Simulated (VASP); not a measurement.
# MoS (F-43m) in VASP: further runs, part 2 of 2

VASP 6.6.1. The steps go on from the part before.

## (5) Single point, PBE+U

This run uses another cell than the first one, of 24.24 Å³/atom, 1.150 times its volume.

INCAR

```
SYSTEM = MoS
PREC = Accurate
ENCUT = 520
EDIFF = 1E-7
ISMEAR = 0
SIGMA = 0.1
LREAL = .FALSE.
LASPH = .TRUE.
NELM = 150
ALGO = Normal
ISIF = 2
LWAVE = .FALSE.
LCHARG = .FALSE.
LMAXMIX = 4
LDAU = .TRUE.
LDAUTYPE = 2
LDAUL = 2 -1
LDAUU = 4.38 0
LDAUJ = 0 0
LDAUPRINT = 1
GGA = PE
NBANDS = 17
```

KPOINTS

```
Automatic mesh
0
G
  12 12 12
  0 0 0
```

POSCAR

```
MoS
1.0
    0.0000000000      2.8940243390      2.8940243390
    2.8940243390      0.0000000000      2.8940243390
    2.8940243390      2.8940243390      0.0000000000
Mo S
1 1
Direct
    0.0000000000      0.0000000000      0.0000000000
    0.2500000000      0.2500000000      0.2500000000
```

Potentials or basis: VASP PAW PBE potentials, release 64 (Mo_sv, S).

Launch:

```console
> cat potpaw_PBE.64/Mo_sv/POTCAR potpaw_PBE.64/S/POTCAR > POTCAR
> mpirun -np 1 vasp_std > vasp.out
```

OUTCAR:

```text
SYSTEM = MoS
   PREC = Accurate
   ENCUT = 520
   EDIFF = 1E-7
   ISMEAR = 0
   LREAL = .FALSE.
   LASPH = .TRUE.
   NELM = 150
   ISIF = 2
   GGA = PE

 ion  position               nearest neighbor table
   1  0.000  0.000  0.000-   2 2.51   2 2.51   2 2.51   2 2.51
   2  0.250  0.250  0.250-   1 2.51   1 2.51   1 2.51   1 2.51

  LATTYP: Found a face centered cubic cell.
 ALAT       =     5.7880486780

  Lattice vectors:

 A1 = (   0.0000000000,   2.8940243390,   2.8940243390)
[... 702 lines left out ...]

------------------------ aborting loop because EDIFF is reached ----------------------------------------

  FORCE on cell =-STRESS in cart. coord.  units (eV):
  Direction    XX          YY          ZZ          XY          YZ          ZX
  --------------------------------------------------------------------------------------
  -------------------------------------------------------------------------------------
  Total       -2.2038309     -2.2038309     -2.2038309      0.0000000     -0.0000000      0.0000000
  in kB      -72.8370450    -72.8370450    -72.8370450      0.0000000     -0.0000000      0.0000000
  external PRESSURE =     -72.8370450 kB  Pullay stress =       0.0000000 kB

 VOLUME and BASIS-vectors are now :
 -----------------------------------------------------------------------------
  energy-cutoff  :      520.00
  volume of cell :       48.48
      direct lattice vectors                 reciprocal lattice vectors
     0.000000000  2.894024339  2.894024339    -0.172769798  0.172769798  0.172769798
     2.894024339  0.000000000  2.894024339     0.172769798 -0.172769798  0.172769798
     2.894024339  2.894024339  0.000000000     0.172769798  0.172769798 -0.172769798

 POSITION                                       TOTAL-FORCE (eV/Angst)
 -----------------------------------------------------------------------------------
      0.00000      0.00000      0.00000        -0.000000     -0.000000     -0.000000
      1.44701      1.44701      1.44701         0.000000      0.000000      0.000000
 -----------------------------------------------------------------------------------
    total drift:                               -0.000000     -0.000000     -0.000000

  FREE ENERGIE OF THE ION-ELECTRON SYSTEM (eV)
  ---------------------------------------------------
  free  energy   TOTEN  =        -9.5359449886 eV

  energy  without entropy=       -9.5290366979  energy(sigma->0) =       -9.53249084
```

OSZICAR:

```text
N       E                     dE             d eps       ncg     rms          rms(c)
DAV:   1     0.139455176699E+03    0.13946E+03   -0.10382E+04  2480   0.110E+03
DAV:   2    -0.573522909259E+01   -0.14519E+03   -0.14205E+03  3158   0.293E+02
DAV:   3    -0.100589305903E+02   -0.43237E+01   -0.42887E+01  2873   0.472E+01
DAV:   4    -0.100965355140E+02   -0.37605E-01   -0.37582E-01  2963   0.471E+00
DAV:   5    -0.100970443151E+02   -0.50880E-03   -0.50878E-03  2845   0.530E-01    0.103E+01
DAV:   6    -0.916545188737E+01    0.93159E+00   -0.56048E+00  2480   0.149E+01    0.436E+00
DAV:   7    -0.916804718036E+01   -0.25953E-02   -0.38178E-01  2501   0.483E+00    0.301E+00
DAV:   8    -0.932092146177E+01   -0.15287E+00   -0.61987E-01  2602   0.214E+00    0.122E+00
DAV:   9    -0.936097595367E+01   -0.40054E-01   -0.44451E-02  2954   0.649E-01    0.108E+00
DAV:  10    -0.953284992009E+01   -0.17187E+00   -0.26391E+00  2533   0.415E+00    0.683E-01
DAV:  11    -0.953450406423E+01   -0.16541E-02   -0.10969E-02  2665   0.614E-01    0.571E-01
DAV:  12    -0.953577757073E+01   -0.12735E-02   -0.26817E-03  2621   0.280E-01    0.495E-01
DAV:  13    -0.953592624223E+01   -0.14867E-03   -0.24558E-03  2937   0.172E-01    0.563E-02
DAV:  14    -0.953592301128E+01    0.32309E-05   -0.51916E-04  2711   0.652E-02    0.453E-02
DAV:  15    -0.953592908361E+01   -0.60723E-05   -0.75647E-06  2798   0.126E-02    0.125E-02
DAV:  16    -0.953594477540E+01   -0.15692E-04   -0.17957E-04  2755   0.359E-02    0.308E-03
DAV:  17    -0.953594496723E+01   -0.19183E-06   -0.98576E-07  2637   0.565E-03    0.538E-04
DAV:  18    -0.953594498858E+01   -0.21345E-07   -0.15739E-07  1810   0.147E-03
   1 F= -.95359450E+01 E0= -.95324908E+01  d E =-.690829E-02
```

It took 28 s on 1 thread of Intel Xeon 6975P-C (Granite Rapids), shared host; peak memory 0.2 GiB.

What came out:

| Quantity | Value |
| --- | --- |
| Free energy | -9.5359 eV |
| Pressure | -7.3 GPa |
| Band gap on the k mesh | zero (band 10 reaches 5.09 eV, above the bottom of band 11 at 5.07 eV) |

Levels at points of the mesh, in eV from the Fermi level:
| k point | band 7 | band 8 | band 9 | band 10 | band 11 | band 12 | band 13 | band 14 |
| --- | --- | --- | --- | --- | --- | --- | --- | --- |
| (0.00, 0.00, 0.00) | -3.74 | -3.74 | -0.77 | -0.77 | 1.32 | 4.55 | 4.55 | 4.55 |
| (0.50, 0.00, 0.00) | -3.65 | -3.65 | -0.25 | -0.25 | 1.37 | 2.99 | 2.99 | 4.10 |
| (0.50, 0.50, 0.00) | -3.18 | -3.18 | -0.11 | -0.11 | -0.09 | 2.19 | 2.19 | 6.34 |

Eigenvalues of the final occupation matrices:
```csv
site,spin,trace,eigenvalues
site 1 d,1,1.98,0.18 0.18 0.18 0.73 0.73
site 1 d,2,1.98,0.18 0.18 0.18 0.73 0.73
```

Caveat: U without spin polarisation on a metal has little footing.

## (6) Single point, PBE+U

This run uses another cell than the first one, of 25.29 Å³/atom, 1.200 times its volume.

INCAR

```
ALGO = Normal
EDIFF = 1E-6
ENCUT = 520
GGA = PE
ISIF = 2
ISMEAR = 0
LASPH = T
LCHARG = T
LDAU = T
LDAUJ = 0 0
LDAUL = 2 -1
LDAUPRINT = 1
LDAUTYPE = 2
LDAUU = 4.38 0
LELF = T
LMAXMIX = 4
LREAL = F
LVHAR = T
LWAVE = F
NBANDS = 17
NELM = 150
PREC = Accurate
SIGMA = 0.1
```

KPOINTS

```
k-points
0
Gamma
  12 12 12
```

POSCAR

```
MoS
1.0
    0.0000000000      2.9353731303      2.9353731303
    2.9353731303      0.0000000000      2.9353731303
    2.9353731303      2.9353731303      0.0000000000
Mo S
1 1
Direct
    0.0000000000      0.0000000000      0.0000000000
    0.2500000000      0.2500000000      0.2500000000
```

Potentials or basis: VASP PAW PBE potentials, release 64 (Mo_sv, S).

Launch:

```console
> cat potpaw_PBE.64/Mo_sv/POTCAR potpaw_PBE.64/S/POTCAR > POTCAR
> mpirun -np 1 vasp_std > vasp.out
```

Run time: 25 s. Hardware: 1 thread of Intel Xeon 6975P-C (Granite Rapids), shared host; peak memory 0.21 GiB.

Results (log left out):

```yaml
Free_energy: -9.4441 eV
Pressure: -7.0 GPa
Band_gap_on_the_k_mesh: 0.16 eV, direct
```

Levels at points of the mesh, in eV from the valence-band top:
```
           k point  band 8  band 9  band 10  band 11  band 12  band 13
(0.00, 0.00, 0.00)   -3.44   -0.75    -0.75     1.35     4.57     4.57
(0.50, 0.00, 0.00)   -3.39   -0.23    -0.23     1.58     3.10     3.10
(0.50, 0.50, 0.00)   -2.96   -0.16    -0.11     0.20     2.38     2.38
```

Eigenvalues of the final occupation matrices:
| site | spin | trace | eigenvalues |
| --- | --- | --- | --- |
| site 1 d | 1 | 1.98 | 0.15 0.15 0.15 0.76 0.76 |
| site 1 d | 2 | 1.98 | 0.15 0.15 0.15 0.76 0.76 |

A k mesh can miss the band edges.

## (7) Summary

```tsv
cell	gap on the mesh (eV)	pressure (GPa)
a = 3.906 Å, angles 60.0°, 2 atoms	none	-4.2
a = 3.997 Å, angles 60.0°, 2 atoms	-	-7.1
a = 4.002 Å, angles 60.0°, 2 atoms	-	-7.2
a = 4.093 Å, angles 60.0°, 2 atoms	none	-7.3
a = 4.151 Å, angles 60.0°, 2 atoms	0.16	-7.0
```

Alike in all rows: task single point; level PBE+U; potentials or basis VASP PAW PBE potentials, release 64 (Mo_sv, S); no spin polarisation; Mo d U = 4.38 eV; k mesh 12 × 12 × 12; cutoff (eV) 520; smearing gaussian 0.1 eV.

Caveats: U without spin polarisation on a metal has little footing (some runs).

Absolute energies hang on the potentials; compare differences alone.
